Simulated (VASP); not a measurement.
The system is Tc.

```xyz
2
Lattice="2.7937 0.0000 0.0000 -1.3969 2.4194 0.0000 0.0000 0.0000 4.4843" Properties=species:S:1:pos:R:3 pbc="T T T"
Tc    0.0000    1.6130    1.1211
Tc    1.3969    0.8065    3.3632
```

Base run:

```yaml
Program: VASP 6.6.1
Functional: PBEsol
Potentials_or_basis: VASP PAW PBE potentials, release 64 (Tc_pv)
Cutoff: 520 eV
k_mesh: 17 × 17 × 9
Occupations: fermi-dirac, width 0.08 eV
Spin: no spin polarisation
```

Its results: band gap on the k mesh zero (bands 13 and 14 overlap by 2.80 eV); pressure -22.1 GPa.

**Question.** The run is repeated on the same cell with these changes: functional from PBEsol to PBE. What comes out?

**Answer.** Band gap on the k mesh zero (bands 13 and 14 overlap by 2.79 eV); pressure -13.5 GPa.

PBE binds less tightly than PBEsol, so the same cell stands under more pressure.

Caveats: the cell stands under tension; the PAW data sets were made with another functional, which shifts forces and pressure a little (at least some runs).

Time and hardware: of two timed runs behind this (inputs of 2 atoms), the shorter took 29 s of wall time and the longer 31 s, on one MPI rank of Intel Xeon 6975P-C (Granite Rapids). Launch command: `mpirun -np 1 vasp_std > vasp.out`. The hosts were shared with other jobs, which can slow a run.
